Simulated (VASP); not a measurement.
Here is a VASP 6.6.1 calculation.

INCAR

```
SYSTEM = SiO2
PREC = Accurate ; ENCUT = 600
EDIFF = 1E-6 ; ISMEAR = 0
SIGMA = 0.02 ; LREAL = .FALSE.
LASPH = .TRUE. ; NELM = 120
ALGO = Normal ; ISIF = 2
LWAVE = .FALSE. ; LCHARG = .TRUE.
GGA = PE ; LELF = .TRUE.
LVHAR = .TRUE. ; NBANDS = 34
GGA_COMPAT = .FALSE.
```

KPOINTS

```
regular mesh
0
G
  9 9 6
  0 0 0
```

POSCAR

```
SiO2
1.0
    5.0757928143      0.0000000000      0.0000000000
   -2.5378964071      4.3957655215      0.0000000000
    0.0000000000      0.0000000000      5.5561980983
Si O
3 6
Direct
    0.5162541393      0.0000000000      0.3333333333
    0.0000000000      0.5162541393      0.6666666667
    0.4837458607      0.4837458607      0.0000000000
    0.1743223872      0.4164173528      0.8607529639
    0.5835826472      0.7579050344      0.1940862973
    0.2420949656      0.8256776128      0.5274196306
    0.4164173528      0.1743223872      0.1392470361
    0.7579050344      0.5835826472      0.8059137027
    0.8256776128      0.2420949656      0.4725803694
```

Potentials or basis: VASP PAW PBE potentials, release 64 (Si, O).

Run with:

```bash
$ cat potpaw_PBE.64/Si/POTCAR potpaw_PBE.64/O/POTCAR > POTCAR
$ mpirun -np 1 vasp_std > vasp.out
```

(1) Estimate the band gap on the k mesh.

(2) Predict the pressure.

Answers

(1) 5.60 eV (least direct gap 5.93 eV).

(2) -1.0 GPa.

Run time: the PBE single point behind this (9 atoms in its input) took 9.3 min (wall time) on one MPI rank of virtual AMD Turin. The host was shared with other jobs, which can slow a run.
